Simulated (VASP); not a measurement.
Here is a VASP 6.6.1 calculation.

The input INCAR:

```
PREC     = Accurate       # precision mode
ENCUT    = 520            # plane-wave cutoff, eV
EDIFF    = 1E-6           # SCF threshold, eV
ISMEAR   = -1             # smearing method
SIGMA    = 0.01           # smearing width, eV
LREAL    = F              # projectors in reciprocal space
LASPH    = T              # aspherical terms in the spheres
NELM     = 120            # most SCF steps
ALGO     = Normal         # electronic algorithm
ISIF     = 2              # what is computed and relaxed
LWAVE    = F              # write WAVECAR
LCHARG   = T              # write CHGCAR
LELF     = T              # ELF
LVHAR    = T            
NBANDS   = 96             # bands
NELECT   = 162.0        
GGA_COMPAT= F
```

KPOINTS

```
Automatic mesh
0
Gamma
  1 1 1
  0.25 0.25 0.25
```

POSCAR

```
Hf6MgO16
1.0
    0.0000000000      5.0697034800      5.1017273300
    5.2943205200      0.0000000000      5.1017273300
    5.2943205200      5.0697034800      0.0000000000
Hf Mg O
6 1 16
Direct
    0.2473018700      0.0144513200      0.0235882300
    0.7795107800      0.9878726100      0.4702035500
    0.2298374900      0.0556383400      0.4864312400
    0.7132197500      0.5304764200      0.0017204800
    0.2401585600      0.5127074100      0.4616558300
    0.7599024500      1.0034469200      0.9526629600
    0.7322667600      0.5131925100      0.5147402900
   -0.0176533200      0.2813304200      0.0980843600
    0.5476255500      0.8501192800      0.5201639500
    0.4344056900      0.4714209100      0.6123583200
    0.9217112200      0.9351602700      0.1656923700
    0.1001587100      0.3959980600      0.3689286500
    0.6041644400      0.9118565500      0.8266691000
    0.3649880100      0.6709209900      0.1194140900
    0.8411444600      0.1590733200      0.5900206200
    0.1385760300      0.8709089100      0.3986411300
    0.6912553000      0.3368433300      0.8853902100
    0.4148039500      0.0773896300      0.1403937100
    0.9109575200      0.6125528900      0.6625962100
    0.2230371900      0.1717586500      0.7125145200
    0.7379501400      0.6651090600      0.1791493900
    0.0866239100      0.8387162100      0.7925119200
    0.5574349600      0.2807796300      0.3352788100
```

Potentials or basis: VASP PAW LDA potentials, release 64 (Hf_pv, Mg, O).

Run with:

```console
$ cat potpaw_LDA.64/Hf_pv/POTCAR potpaw_LDA.64/Mg/POTCAR potpaw_LDA.64/O/POTCAR > POTCAR
$ mpirun -np 1 vasp_std > vasp.out
```

Problem. Predict the largest force.

Solution. 0.800 eV/Å.

Forces on the atoms (eV/Å):
```
Hf   0.089  0.188  0.051
Hf  -0.145  0.165 -0.095
Hf  -0.115  0.170 -0.049
Hf  -0.117 -0.184  0.123
Hf  -0.038  0.148 -0.207
Hf  -0.377  0.039  0.199
Mg   0.008 -0.042 -0.092
O   -0.154 -0.206 -0.253
O    0.206 -0.241  0.311
O   -0.254 -0.445 -0.082
O    0.253  0.015  0.087
O    0.040  0.656 -0.128
O    0.054  0.242  0.020
O    0.318  0.224  0.145
O   -0.082  0.024 -0.172
O   -0.004 -0.225 -0.116
O    0.032  0.495 -0.086
O   -0.199 -0.179 -0.284
O    0.199 -0.122  0.145
O   -0.100 -0.065 -0.075
O   -0.233 -0.267 -0.019
O    0.521 -0.535  0.287
O    0.096  0.145  0.288
```

Caveat: the k points lie up to 1.06 Å⁻¹ apart; the cell carries a net charge on a neutralising background, which shifts energy and pressure.

The LDA single point behind this (23 atoms in its input) needed 3.1 min of wall time on one MPI rank of Intel Xeon 6975P-C (Granite Rapids). The host was shared with other jobs.
